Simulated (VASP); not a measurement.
# Ge2S (R3m) in VASP: single point with PBE

Aim: the single point of Ge2S with PBE.

Everything below comes from runs of VASP 6.6.1. Logs are shortened: lines on timing, memory, paths and dates and some standing lists are left out, and cuts for length are marked.

## (1) The cell of the first run

It takes space group R3m (No. 160, trigonal). The conventional cell has a = 3.158 Å, b = 3.158 Å, c = 18.339 Å, α = 90.00°, β = 90.00°, γ = 120.00°. Within 3.2 Å of Ge (site symmetry 3m) lie 3 S at 2.36 Å and 7 Ge at 3.00 to 3.16 Å. Ge (site symmetry 3m) has 3 S at 2.36 Å and 7 Ge at 3.00 to 3.16 Å within 3.2 Å. Within 3.2 Å of S (site symmetry 3m) lie 6 Ge at 2.36 Å and 6 S at 3.16 Å.

## (2) Single point, PBE

The input, INCAR:

```
PREC     = Accurate       # precision mode
ENCUT    = 500            # plane-wave cutoff, eV
EDIFF    = 1E-6           # SCF threshold, eV
ISMEAR   = 0              # smearing method
SIGMA    = 0.1            # smearing width, eV
LREAL    = F              # projectors in reciprocal space
LASPH    = T              # aspherical terms in the spheres
NELM     = 120            # most SCF steps
ALGO     = Normal         # electronic algorithm
ISIF     = 2              # what is computed and relaxed
LWAVE    = F              # write WAVECAR
LCHARG   = F              # write CHGCAR
GGA      = PE             # functional
NBANDS   = 24             # bands
GGA_COMPAT= F
```

The input, KPOINTS:

```
regular mesh
0
Gamma
  6 6 6
```

The input, POSCAR:

```
Ge2S
1.0
    1.5788254429      0.9115352945      6.1129731384
   -1.5788254429      0.9115352945      6.1129731384
    0.0000000000     -1.8230705889      6.1129731384
Ge S
2 1
Direct
    0.7484000000      0.7484000000      0.7484000000
    0.5849000000      0.5849000000      0.5849000000
    0.0000000000      0.0000000000      0.0000000000
```

Potentials or basis: VASP PAW PBE potentials, release 64 (Ge_d, S).

The run is started by

```
$ cat potpaw_PBE.64/Ge_d/POTCAR potpaw_PBE.64/S/POTCAR > POTCAR
$ mpirun -np 1 vasp_std > vasp.out
```

OUTCAR:

```text
PREC = Accurate
   ENCUT = 500
   EDIFF = 1E-6
   ISMEAR = 0
   LREAL = F
   LASPH = T
   NELM = 120
   ISIF = 2
   GGA = PE

 ion  position               nearest neighbor table
   1  0.748  0.748  0.748-   3 2.36   3 2.36   3 2.36
   2  0.585  0.585  0.585-   3 2.36   3 2.36   3 2.36
   3  0.000  0.000  0.000-   1 2.36   1 2.36   1 2.36   2 2.36   2 2.36   2 2.36

  LATTYP: Found a trigonal (rhomboedric) cell.
 ALAT       =     6.3790302526
 COS(alpha) =     0.8774851014

  Lattice vectors:

 A1 = (   1.5788254429,   0.9115352945,   6.1129731384)
 A2 = (  -1.5788254429,   0.9115352945,   6.1129731384)
 A3 = (   0.0000000000,  -1.8230705889,   6.1129731384)

Analysis of symmetry for initial positions (statically):
=====================================================================
 Subroutine PRICEL returns:
 Original cell was already a primitive cell.

 Routine SETGRP: Setting up the symmetry group for a
 trigonal (rhombohedral) supercell.

 Subroutine GETGRP returns: Found  6 space group operations
 (whereof  6 operations were pure point group operations)
 out of a pool of 12 trial point group operations.

The static configuration has the point symmetry C_3v.

Analysis of symmetry for dynamics (positions and initial velocities):
=====================================================================
 Subroutine PRICEL returns:
 Original cell was already a primitive cell.

 Routine SETGRP: Setting up the symmetry group for a
 trigonal (rhombohedral) supercell.

 Subroutine GETGRP returns: Found  6 space group operations
 (whereof  6 operations were pure point group operations)
 out of a pool of 12 trial point group operations.

The dynamic configuration has the point symmetry C_3v.

 Subroutine INISYM returns: Found  6 space group operations
 (whereof  6 operations are pure point group operations),
 and found     1 'primitive' translations

----------------------------------------------------------------------------------------

                                     Primitive cell

  volume of cell :      52.7851

  direct lattice vectors                    reciprocal lattice vectors
     1.578825443  0.911535295  6.112973138     0.316691121  0.182841704  0.054528840
    -1.578825443  0.911535295  6.112973138    -0.316691121  0.182841704  0.054528840
     0.000000000 -1.823070589  6.112973138     0.000000000 -0.365683408  0.054528840

  length of vectors
     6.379030253  6.379030253  6.379030253     0.369726588  0.369726588  0.369726588

  position of ions in fractional coordinates (direct lattice)
     0.748400000  0.748400000  0.748400000
     0.584900000  0.584900000  0.584900000
     0.000000000  0.000000000  0.000000000

  ion indices of the primitive-cell ions
   primitive index   ion index
                 1           1
                 2           2
                 3           3

----------------------------------------------------------------------------------------

 KPOINTS: regular mesh

Automatic generation of k-mesh.
 Grid dimensions read from file:
 generate k-points for:    6    6    6

 Generating k-lattice:

  Cartesian coordinates                     Fractional coordinates (reciprocal lattice)
     0.052781854  0.030473617  0.009088140     0.166666667 -0.000000000 -0.000000000
    -0.052781854  0.030473617  0.009088140    -0.000000000  0.166666667 -0.000000000
     0.000000000 -0.060947235  0.009088140    -0.000000000 -0.000000000  0.166666667

  Length of vectors
     0.061621098  0.061621098  0.061621098

  Shift w.r.t. Gamma in fractional coordinates (k-lattice)
     0.000000000  0.000000000  0.000000000

 Subroutine IBZKPT returns following result:
 ===========================================

 Found     32 irreducible k-points:

 Following reciprocal coordinates:
            Coordinates               Weight
  0.000000  0.000000  0.000000      1.000000
  0.166667  0.000000  0.000000      6.000000
  0.333333 -0.000000  0.000000      6.000000
  0.500000  0.000000  0.000000      3.000000
  0.166667  0.166667  0.000000      6.000000
  0.333333  0.166667  0.000000     12.000000
[... 16 lines left out ...]
  0.500000  0.500000  0.166667      6.000000
 -0.333333  0.500000  0.166667     12.000000
 [... further k-points ...]
   k-points           NKPTS =     32   k-points in BZ     NKDIM =     32   number of bands    NBANDS=     24
   number of dos      NEDOS =    301   number of ions     NIONS =      3
   total plane-waves  NPLWV = 110592
   dimension x,y,z NGX =    48 NGY =   48 NGZ =   48
   dimension x,y,z NGXF=    96 NGYF=   96 NGZF=   96
   ions per type =               2   1
   NGX,Y,Z   is equivalent  to a cutoff of  12.51, 12.51, 12.51 a.u.
   NGXF,Y,Z  is equivalent  to a cutoff of  25.02, 25.02, 25.02 a.u.
 SYSTEM =  unknown system
   PREC   = accura    normal or accurate (medium, high low for compatibility)
   ISTART =      0    job   : 0-new  1-cont  2-samecut
   ICHARG =      2    charge: 1-file 2-atom 10-const
   ISPIN  =      1    spin polarized calculation?
   LNONCOLLINEAR =      F non collinear calculations
   LSORBIT =      F    spin-orbit coupling
   LASPH  =      T    aspherical Exc in radial PAW
   ENCUT  =  500.0 eV  36.75 Ry    6.06 a.u.  11.63 11.63 11.63*2*pi/ulx,y,z
   NELM   =    120;   NELMIN=  2; NELMDL= -5     # of ELM steps
   EDIFF  = 0.1E-05   stopping-criterion for ELM
   LREAL  =      F    real-space projection
   EDIFFG = 0.1E-04   stopping-criterion for IOM
   NSW    =      0    number of steps for IOM
   IBRION =     -1    ionic relax: 0-MD 1-quasi-New 2-CG
   NFREE  =      0    steps in history (QN), initial steepest desc. (CG)
   ISIF   =      2    stress and relaxation
   ISYM   =      2    0-nonsym 1-usesym 2-fastsym
   POTIM  = 0.5000    time-step for ionic-motion
   TEBEG  =    0.0;   TEEND  =   0.0 temperature during run
   PSTRESS=    0.0 pullay stress
   NELECT =      34.0000    total number of electrons
   NUPDOWN=      -1.0000    fix difference up-down
   EMIN   =  10.00;   EMAX   =-10.00  energy-range for DOS
   EFERMI =   0.00;   METHOD = LEGACY
   ISMEAR =     0;   SIGMA  =   0.10  broadening in eV -4-tet -1-fermi 0-gaus
   EFERMI_NEDOS =   21; number of points for ismear=-14 and -15
   IALGO  =     38    algorithm
   IMIX   =      4    mixing-type and parameters
     AMIX     =   0.40;   BMIX     =  1.00
     AMIX_MAG =   1.60;   BMIX_MAG =  1.00
  volume/ion in A,a.u.               =      17.60       118.74
  Fermi-wavevector in a.u.,A,eV,Ry     =   1.413831  2.671752 27.196914  1.998917
  Thomas-Fermi vector in A             =   2.535436
   LORBIT       =      0    0 simple, 1 ext, 2 COOP (PROOUT), +10 PAW based schemes
   GGA     = PE    functional components
   LHFCALC =     F    Hartree Fock is set to
   AEXX    =    0.0000 exact exchange contribution
   IVDW    =     0    specifies the selected vdW correction
   LEPSILON=     F    determine dielectric tensor
   LRPA    =     F    only Hartree local field effects (RPA)
 non-spin polarized calculation
 Gauss-broadening in eV      SIGMA  =   0.10
  energy-cutoff  :      500.00
  volume of cell :       52.79
 maximum number of plane-waves:      1358
 NGX is ok and might be reduce to    48

 number of electron      34.0000006 magnetization

 Free energy of the ion-electron system (eV)
  ---------------------------------------------------
  ext. energy  EPLUGINS =         0.00000000
  ---------------------------------------------------
  free energy    TOTEN  =       -11.06535976 eV

  energy without entropy =      -11.05709689  energy(sigma->0) =      -11.06122832

 E-fermi :   7.8794     XC(G=0): -11.0450

 val. band max:        7.8710609656   @ k =  -0.3333   0.1667   0.0000
 cond. band min:       7.8969280303   @ k =   0.5000   0.5000   0.1667
 fundamental gap:      0.0258670647
 Fermi energy:         7.8793734257

 k-point     1 :       0.0000    0.0000    0.0000
  band No.  band energies     occupation
      1     -17.4414      2.00000
      2     -17.4043      2.00000
      3     -17.4043      2.00000
      4     -17.3827      2.00000
      5     -17.3827      2.00000
      6     -17.3775      2.00000
[... 16 lines left out ...]
     23      15.0162      0.00000
     24      17.5029      0.00000

 k-point     2 :       0.1667    0.0000    0.0000
  band No.  band energies     occupation
      1     -17.4343      2.00000
      2     -17.4186      2.00000
      3     -17.4003      2.00000
      4     -17.3909      2.00000
      5     -17.3781      2.00000
      6     -17.3743      2.00000
[... 16 lines left out ...]
     23      14.0980      0.00000
     24      15.8595      0.00000

 k-point     3 :       0.3333   -0.0000    0.0000
  band No.  band energies     occupation
      1     -17.4528      2.00000
      2     -17.4221      2.00000
      3     -17.4054      2.00000
      4     -17.4010      2.00000
      5     -17.3840      2.00000
      6     -17.3720      2.00000
[... 16 lines left out ...]
     23      14.2992      0.00000
     24      16.3621      0.00000

 k-point     4 :       0.5000    0.0000    0.0000
  band No.  band energies     occupation
      1     -17.4688      2.00000
      2     -17.4213      2.00000
      3     -17.4125      2.00000
      4     -17.4026      2.00000
      5     -17.3838      2.00000
      6     -17.3756      2.00000
[... 16 lines left out ...]
     23      14.9326      0.00000
     24      16.6068      0.00000

 k-point     5 :       0.1667    0.1667    0.0000
  band No.  band energies     occupation
      1     -17.4343      2.00000
      2     -17.4180      2.00000
      3     -17.4010      2.00000
      4     -17.3905      2.00000
      5     -17.3784      2.00000
      6     -17.3745      2.00000
[... 16 lines left out ...]
     23      14.2821      0.00000
     24      16.1921      0.00000

 k-point     6 :       0.3333    0.1667    0.0000
  band No.  band energies     occupation
      1     -17.4401      2.00000
      2     -17.4229      2.00000
      3     -17.4046      2.00000
      4     -17.3951      2.00000
      5     -17.3830      2.00000
      6     -17.3719      2.00000
[... 16 lines left out ...]
     23      13.9912      0.00000
     24      15.3032      0.00000
[... 379 lines left out ...]
 k-point    21 :      -0.3333    0.3333    0.1667
  band No.  band energies     occupation
      1     -17.4601      2.00000
      2     -17.4152      2.00000
      3     -17.4099      2.00000
      4     -17.4028      2.00000
      5     -17.3814      2.00000
      6     -17.3736      2.00000
[... 16 lines left out ...]
     23      15.8977      0.00000
     24      17.0202      0.00000

 k-point    22 :      -0.1667    0.3333    0.1667
  band No.  band energies     occupation
      1     -17.4595      2.00000
      2     -17.4141      2.00000
      3     -17.4120      2.00000
      4     -17.4023      2.00000
      5     -17.3812      2.00000
      6     -17.3742      2.00000
[... 16 lines left out ...]
     23      15.1908      0.00000
     24      16.7924      0.00000

 k-point    23 :       0.5000    0.5000    0.1667
  band No.  band energies     occupation
      1     -17.4523      2.00000
      2     -17.4211      2.00000
      3     -17.4044      2.00000
      4     -17.4034      2.00000
      5     -17.3872      2.00000
      6     -17.3691      2.00000
[... 16 lines left out ...]
     23      15.5763      0.00000
     24      16.5637      0.00000

 k-point    24 :      -0.3333    0.5000    0.1667
  band No.  band energies     occupation
      1     -17.4592      2.00000
      2     -17.4158      2.00000
      3     -17.4114      2.00000
      4     -17.4023      2.00000
      5     -17.3821      2.00000
      6     -17.3725      2.00000
[... 16 lines left out ...]
     23      15.9955      0.00000
     24      17.3466      0.00000

 [... further k-points ...]

------------------------ aborting loop because EDIFF is reached ----------------------------------------

  FORCE on cell =-STRESS in cart. coord.  units (eV):
  Direction    XX          YY          ZZ          XY          YZ          ZX
  --------------------------------------------------------------------------------------
  -------------------------------------------------------------------------------------
  Total        6.8547812      6.8547812     10.4162065      0.0000000      0.0000000      0.0000000
  in kB      208.0620328    208.0620328    316.1613823      0.0000000      0.0000000      0.0000000
  external PRESSURE =     244.0951493 kB  Pullay stress =       0.0000000 kB

 VOLUME and BASIS-vectors are now :
 -----------------------------------------------------------------------------
  energy-cutoff  :      500.00
  volume of cell :       52.79
      direct lattice vectors                 reciprocal lattice vectors
     1.578825443  0.911535295  6.112973138     0.316691121  0.182841704  0.054528840
    -1.578825443  0.911535295  6.112973138    -0.316691121  0.182841704  0.054528840
     0.000000000 -1.823070589  6.112973138     0.000000000 -0.365683408  0.054528840

 POSITION                                       TOTAL-FORCE (eV/Angst)
 -----------------------------------------------------------------------------------
      0.00000      0.00000     13.72485         0.000000      0.000000      4.039187
      0.00000      0.00000     10.72643         0.000000     -0.000000     -4.138201
      0.00000      0.00000      0.00000         0.000000      0.000000      0.099013
 -----------------------------------------------------------------------------------
    total drift:                                0.000000      0.000000     -0.000431

  FREE ENERGIE OF THE ION-ELECTRON SYSTEM (eV)
  ---------------------------------------------------
  free  energy   TOTEN  =       -11.0653597604 eV

  energy  without entropy=      -11.0570968883  energy(sigma->0) =      -11.06122832
```

It took 84 s on 1 thread of Intel Xeon 8481C, shared host; peak memory 0.32 GiB.

What came out:

| Property | Result |
| --- | --- |
| Free energy | -11.0654 eV |
| Pressure | 24.4 GPa |
| Largest force | 4.138 eV/Å |
| Band gap on the k mesh | zero (bands 17 and 18 overlap by 2.29 eV) |

Forces on the atoms (eV/Å):
```
Ge   0.000  0.000  4.039
Ge   0.000  0.000 -4.138
S    0.000  0.000  0.099
```

Stress tensor (GPa, compression positive):
```
20.81  0.00  0.00
 0.00 20.81  0.00
 0.00  0.00 31.62
```

Caveat: the k points lie up to 0.39 Å⁻¹ apart, too coarse for converged energies and pressures of a metal; forces of over 1 eV/Å act on the atoms, so gaps and moduli don't describe the material at rest.

The gap in the log of VASP goes by the Fermi energy; the results here count the filled bands.